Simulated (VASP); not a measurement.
# PtBr (P6_3mc) in VASP: further runs

Runs on PtBr. Level: PBE. Tasks: single point, relaxation of cell and atoms.

All numbers are computed with VASP 6.6.1; they aren't measurements. Logs are shortened: lines on timing, memory, paths and dates and some standing lists are left out, and cuts for length are marked.

**1. The cell of the first run**

The structure is hexagonal, space group P6_3mc (No. 186). Conventional cell: a = 4.144 Å, b = 4.144 Å, c = 6.636 Å, α = 90.00°, β = 90.00°, γ = 120.00°. Pt (site symmetry 3m) has 4 Br at 2.52 to 2.54 Å within 3.3 Å. Br (site symmetry 3m) has 4 Pt at 2.52 to 2.54 Å within 3.3 Å.

**2. Single point, PBE**

Contents of INCAR:

```
SYSTEM = PtBr
  ALGO = Normal
  EDIFF = 1E-6
  ENCUT = 520
  GGA = PE
  ISIF = 2
  ISMEAR = 0
  LASPH = .TRUE.
  LCHARG = .FALSE.
  LREAL = .FALSE.
  LWAVE = .FALSE.
  NBANDS = 25
  NELM = 100
  PREC = Accurate
  SIGMA = 0.1
```

Contents of KPOINTS:

```
k-points
0
G
  6 6 4
  0 0 0
```

Contents of POSCAR:

```
PtBr
1.0
    4.1438261752      0.0000000000      0.0000000000
   -2.0719130875      3.5886587366      0.0000000000
    0.0000000000      0.0000000000      6.6361947187
Pt Br
2 2
Direct
    0.3333333333      0.6666666667      0.0000000000
    0.6666666667      0.3333333333      0.5000000000
    0.3333333333      0.6666666667      0.3821000000
    0.6666666667      0.3333333333      0.8821000000
```

Potentials or basis: VASP PAW PBE potentials, release 64 (Pt, Br).

Command:

```console
cat potpaw_PBE.64/Pt/POTCAR potpaw_PBE.64/Br/POTCAR > POTCAR
mpirun -np 1 vasp_std > vasp.out
```

OUTCAR:

```text
SYSTEM = PtBr
   EDIFF = 1E-6
   ENCUT = 520
   GGA = PE
   ISIF = 2
   ISMEAR = 0
   LASPH = .TRUE.
   LREAL = .FALSE.
   NELM = 100
   PREC = Accurate

 ion  position               nearest neighbor table
   1  0.333  0.667  0.000-   4 2.52   4 2.52   4 2.52   3 2.54
   2  0.667  0.333  0.500-   3 2.52   3 2.52   3 2.52   4 2.54
   3  0.333  0.667  0.382-   2 2.52   2 2.52   2 2.52   1 2.54
   4  0.667  0.333  0.882-   1 2.52   1 2.52   1 2.52   2 2.54

  LATTYP: Found a hexagonal cell.
 ALAT       =     4.1438261752
 C/A-ratio  =     1.6014655147

  Lattice vectors:

 A1 = (   4.1438261752,   0.0000000000,   0.0000000000)
 A2 = (  -2.0719130875,   3.5886587366,   0.0000000000)
 A3 = (   0.0000000000,   0.0000000000,   6.6361947187)

Analysis of symmetry for initial positions (statically):
=====================================================================
 Subroutine PRICEL returns:
 Original cell was already a primitive cell.

 Routine SETGRP: Setting up the symmetry group for a
 hexagonal supercell.

 Subroutine GETGRP returns: Found 12 space group operations
 (whereof  6 operations were pure point group operations)
 out of a pool of 24 trial point group operations.

The static configuration has the point symmetry C_3v.
 The point group associated with its full space group is C_6v.

Analysis of symmetry for dynamics (positions and initial velocities):
=====================================================================
 Subroutine PRICEL returns:
 Original cell was already a primitive cell.

 Routine SETGRP: Setting up the symmetry group for a
 hexagonal supercell.

 Subroutine GETGRP returns: Found 12 space group operations
 (whereof  6 operations were pure point group operations)
 out of a pool of 24 trial point group operations.

The dynamic configuration has the point symmetry C_3v.
 The point group associated with its full space group is C_6v.

 Subroutine INISYM returns: Found 12 space group operations
 (whereof  6 operations are pure point group operations),
 and found     1 'primitive' translations

----------------------------------------------------------------------------------------

                                     Primitive cell

  volume of cell :      98.6854

  direct lattice vectors                    reciprocal lattice vectors
     4.143826175  0.000000000  0.000000000     0.241322864  0.139327820  0.000000000
    -2.071913088  3.588658737  0.000000000     0.000000000  0.278655641  0.000000000
     0.000000000  0.000000000  6.636194719     0.000000000  0.000000000  0.150688767

  length of vectors
     4.143826175  4.143826175  6.636194719     0.278655641  0.278655641  0.150688767

  position of ions in fractional coordinates (direct lattice)
     0.333333333  0.666666667  0.000000000
     0.666666667  0.333333333  0.500000000
     0.333333333  0.666666667  0.382100000
     0.666666667  0.333333333  0.882100000

  ion indices of the primitive-cell ions
   primitive index   ion index
                 1           1
                 2           2
                 3           3
                 4           4

----------------------------------------------------------------------------------------

 KPOINTS: k-points

Automatic generation of k-mesh.
 Grid dimensions read from file:
 generate k-points for:    6    6    4

 Generating k-lattice:

  Cartesian coordinates                     Fractional coordinates (reciprocal lattice)
     0.040220477  0.023221303  0.000000000     0.166666667  0.000000000  0.000000000
     0.000000000  0.046442607  0.000000000     0.000000000  0.166666667  0.000000000
     0.000000000  0.000000000  0.037672192     0.000000000  0.000000000  0.250000000

  Length of vectors
     0.046442607  0.046442607  0.037672192

  Shift w.r.t. Gamma in fractional coordinates (k-lattice)
     0.000000000  0.000000000  0.000000000

 Subroutine IBZKPT returns following result:
 ===========================================

 Found     21 irreducible k-points:

 Following reciprocal coordinates:
            Coordinates               Weight
  0.000000  0.000000  0.000000      1.000000
  0.166667  0.000000  0.000000      6.000000
  0.333333  0.000000  0.000000      6.000000
  0.500000  0.000000  0.000000      3.000000
  0.166667  0.166667  0.000000      6.000000
  0.333333  0.166667  0.000000     12.000000
[... 13 lines left out ...]
  0.333333  0.166667  0.500000     12.000000
  0.333333  0.333333  0.500000      2.000000
   k-points           NKPTS =     21   k-points in BZ     NKDIM =     21   number of bands    NBANDS=     25
   number of dos      NEDOS =    301   number of ions     NIONS =      4
   total plane-waves  NPLWV =  51200
   dimension x,y,z NGX =    32 NGY =   32 NGZ =   50
   dimension x,y,z NGXF=    64 NGYF=   64 NGZF=  100
   ions per type =               2   2
   NGX,Y,Z   is equivalent  to a cutoff of  12.84, 12.84, 12.53 a.u.
   NGXF,Y,Z  is equivalent  to a cutoff of  25.68, 25.68, 25.05 a.u.
 SYSTEM =  PtBr
   PREC   = accura    normal or accurate (medium, high low for compatibility)
   ISTART =      0    job   : 0-new  1-cont  2-samecut
   ICHARG =      2    charge: 1-file 2-atom 10-const
   ISPIN  =      1    spin polarized calculation?
   LNONCOLLINEAR =      F non collinear calculations
   LSORBIT =      F    spin-orbit coupling
   LASPH  =      T    aspherical Exc in radial PAW
   ENCUT  =  520.0 eV  38.22 Ry    6.18 a.u.   7.70  7.70 12.34*2*pi/ulx,y,z
   NELM   =    100;   NELMIN=  2; NELMDL= -5     # of ELM steps
   EDIFF  = 0.1E-05   stopping-criterion for ELM
   LREAL  =      F    real-space projection
   EDIFFG = 0.1E-04   stopping-criterion for IOM
   NSW    =      0    number of steps for IOM
   IBRION =     -1    ionic relax: 0-MD 1-quasi-New 2-CG
   NFREE  =      0    steps in history (QN), initial steepest desc. (CG)
   ISIF   =      2    stress and relaxation
   ISYM   =      2    0-nonsym 1-usesym 2-fastsym
   POTIM  = 0.5000    time-step for ionic-motion
   TEBEG  =    0.0;   TEEND  =   0.0 temperature during run
   PSTRESS=    0.0 pullay stress
   NELECT =      34.0000    total number of electrons
   NUPDOWN=      -1.0000    fix difference up-down
   EMIN   =  10.00;   EMAX   =-10.00  energy-range for DOS
   EFERMI =   0.00;   METHOD = LEGACY
   ISMEAR =     0;   SIGMA  =   0.10  broadening in eV -4-tet -1-fermi 0-gaus
   EFERMI_NEDOS =   21; number of points for ismear=-14 and -15
   IALGO  =     38    algorithm
   IMIX   =      4    mixing-type and parameters
     AMIX     =   0.40;   BMIX     =  1.00
     AMIX_MAG =   1.60;   BMIX_MAG =  1.00
  volume/ion in A,a.u.               =      24.67       166.49
  Fermi-wavevector in a.u.,A,eV,Ry     =   1.147670  2.168781 17.920852  1.317145
  Thomas-Fermi vector in A             =   2.284348
   LORBIT       =      0    0 simple, 1 ext, 2 COOP (PROOUT), +10 PAW based schemes
   GGA     = PE    functional components
   LHFCALC =     F    Hartree Fock is set to
   AEXX    =    0.0000 exact exchange contribution
   IVDW    =     0    specifies the selected vdW correction
   LEPSILON=     F    determine dielectric tensor
   LRPA    =     F    only Hartree local field effects (RPA)
 non-spin polarized calculation
 Gauss-broadening in eV      SIGMA  =   0.10
  energy-cutoff  :      520.00
  volume of cell :       98.69
 maximum number of plane-waves:      2695
 NGX is ok and might be reduce to    32

 number of electron      34.0000003 magnetization

 Free energy of the ion-electron system (eV)
  ---------------------------------------------------
  ext. energy  EPLUGINS =         0.00000000
  ---------------------------------------------------
  free energy    TOTEN  =       -12.86131755 eV

  energy without entropy =      -12.84322562  energy(sigma->0) =      -12.85227159

 E-fermi :   4.4784     XC(G=0):  -9.7040

 val. band max:        4.3899709906   @ k =   0.5000   0.0000   0.0000
 cond. band min:       4.4810935073   @ k =   0.3333   0.1667   0.0000
 fundamental gap:      0.0911225167
 Fermi energy:         4.4783647055

 k-point     1 :       0.0000    0.0000    0.0000
  band No.  band energies     occupation
      1     -12.7116      2.00000
      2     -12.3518      2.00000
      3      -2.0564      2.00000
      4      -1.4253      2.00000
      5      -1.4253      2.00000
      6      -1.2744      2.00000
[... 17 lines left out ...]
     24      11.4363      0.00000
     25      12.0397      0.00000

 k-point     2 :       0.1667    0.0000    0.0000
  band No.  band energies     occupation
      1     -12.6357      2.00000
      2     -12.3163      2.00000
      3      -1.9618      2.00000
      4      -1.6459      2.00000
      5      -1.3963      2.00000
      6      -1.3483      2.00000
[... 17 lines left out ...]
     24      11.5004      0.00000
     25      12.0476      0.00000

 k-point     3 :       0.3333    0.0000    0.0000
  band No.  band energies     occupation
      1     -12.4677      2.00000
      2     -12.2567      2.00000
      3      -2.0813      2.00000
      4      -1.8628      2.00000
      5      -1.3854      2.00000
      6      -1.1983      2.00000
[... 17 lines left out ...]
     24      12.1165      0.00000
     25      12.9419      0.00000

 k-point     4 :       0.5000    0.0000    0.0000
  band No.  band energies     occupation
      1     -12.3642      2.00000
      2     -12.2438      2.00000
      3      -2.1867      2.00000
      4      -2.0169      2.00000
      5      -1.1545      2.00000
      6      -1.1286      2.00000
[... 17 lines left out ...]
     24      12.5068      0.00000
     25      13.1378      0.00000
[... 393 lines left out ...]
 k-point    19 :       0.1667    0.1667    0.5000
  band No.  band energies     occupation
      1     -12.3889      2.00000
      2     -12.3889      2.00000
      3      -2.1398      2.00000
      4      -2.1398      2.00000
      5      -1.2729      2.00000
      6      -1.2729      2.00000
[... 17 lines left out ...]
     24      11.1266      0.00000
     25      12.3721      0.00000

 k-point    20 :       0.3333    0.1667    0.5000
  band No.  band energies     occupation
      1     -12.3001      2.00000
      2     -12.3001      2.00000
      3      -2.2451      2.00000
      4      -2.2451      2.00000
      5      -1.2204      2.00000
      6      -1.2204      2.00000
[... 17 lines left out ...]
     24      11.2484      0.00000
     25      12.8945      0.00000

 k-point    21 :       0.3333    0.3333    0.5000
  band No.  band energies     occupation
      1     -12.2706      2.00000
      2     -12.2706      2.00000
      3      -2.1478      2.00000
      4      -2.1478      2.00000
      5      -1.3487      2.00000
      6      -1.3487      2.00000
[... 17 lines left out ...]
     24      10.7339      0.00000
     25      13.8950      0.00000

------------------------ aborting loop because EDIFF is reached ----------------------------------------

  FORCE on cell =-STRESS in cart. coord.  units (eV):
  Direction    XX          YY          ZZ          XY          YZ          ZX
  --------------------------------------------------------------------------------------
  -------------------------------------------------------------------------------------
  Total        1.6421701      1.6421701      2.1554477      0.0000000      0.0000000      0.0000000
  in kB       26.6609674     26.6609674     34.9941354      0.0000000      0.0000000      0.0000000
  external PRESSURE =      29.4386901 kB  Pullay stress =       0.0000000 kB

 VOLUME and BASIS-vectors are now :
 -----------------------------------------------------------------------------
  energy-cutoff  :      520.00
  volume of cell :       98.69
      direct lattice vectors                 reciprocal lattice vectors
     4.143826175  0.000000000  0.000000000     0.241322864  0.139327820  0.000000000
    -2.071913088  3.588658737  0.000000000     0.000000000  0.278655641  0.000000000
     0.000000000  0.000000000  6.636194719     0.000000000  0.000000000  0.150688767

 POSITION                                       TOTAL-FORCE (eV/Angst)
 -----------------------------------------------------------------------------------
     -0.00000      2.39244      0.00000         0.000000     -0.000000      0.188600
      2.07191      1.19622      3.31810         0.000000      0.000000      0.188600
     -0.00000      2.39244      2.53569         0.000000     -0.000000     -0.188600
      2.07191      1.19622      5.85379        -0.000000      0.000000     -0.188600
 -----------------------------------------------------------------------------------
    total drift:                               -0.000000      0.000000      0.000452

  FREE ENERGIE OF THE ION-ELECTRON SYSTEM (eV)
  ---------------------------------------------------
  free  energy   TOTEN  =       -12.8613175537 eV

  energy  without entropy=      -12.8432256242  energy(sigma->0) =      -12.85227159
```

Run time: 28 s. Hardware: 1 thread of Intel Xeon 6975P-C (Granite Rapids), shared host; peak memory 0.23 GiB.

Results:

```yaml
Free_energy: -12.8613 eV
Pressure: 2.9 GPa
Largest_force: 0.189 eV/Å
Band_gap_on_the_k_mesh: zero (bands 17 and 18 overlap by 1.59 eV)
```

Forces in eV/Å, atoms in the order of the input:
```
Pt   0.000  0.000  0.189
Pt   0.000  0.000  0.189
Br   0.000  0.000 -0.189
Br   0.000  0.000 -0.189
```

Caveat: spin-orbit coupling is left out, which moves the levels of the heavy elements.

(Part 1 of 3 ends here.)

The gap in the log of VASP goes by the Fermi energy; the results here count the filled bands.